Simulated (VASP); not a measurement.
Runs of VASP 6.6.1 on Pd. The structure is that of space group Im-3m (No. 229), or close to it. The cells are those of the table. This isn't the form of Pd at room conditions, which is fcc.

| task | cell | gap on the mesh (eV) | pressure (GPa) |
| --- | --- | --- | --- |
| relaxation of cell and atoms | relaxed to 20 GPa from a = 2.676 Å, angles 70.5, 109.5, 70.5°, 1 atom | none | 19.8 |
| single point | a = 2.694 Å, angles 70.5, 109.5, 70.5°, 1 atom | none | 0.5 |
| single point | a = 2.524 Å, angles 70.5, 109.5, 70.5°, 1 atom | none | 61.8 |
| single point | a = 2.564 Å, angles 70.5, 109.5, 70.5°, 1 atom | none | (a) |

Alike in all rows: level r2SCAN; potentials or basis VASP PAW PBE potentials, release 64 (Pd); no spin polarisation; k mesh 12 × 12 × 12; cutoff (eV) 550; smearing fermi-dirac 0.1 eV.

Fill in the values left out.

(a) 41.4.

Caveats: the PAW data sets were made with another functional, which shifts forces and pressure a little; the cell stands under pressure (at least some runs); the cell is relaxed towards a set pressure, so the run minimises the enthalpy, not the energy (at least some runs).

A k mesh can miss the band edges, and the runs leave out spin-orbit coupling on Pd.

A gap of «none» marks levels without a gap at the run's occupations.

Wall times: r2SCAN single point (3 runs), 29 to 55 s each; r2SCAN cell relaxation, 2.9 min. They ran on one MPI rank of Intel Xeon 8481C. Launch command: `mpirun -np 1 vasp_std > vasp.out`. The times give a sense of scale, and aren't a controlled comparison. The hosts were shared, so the times are rough.
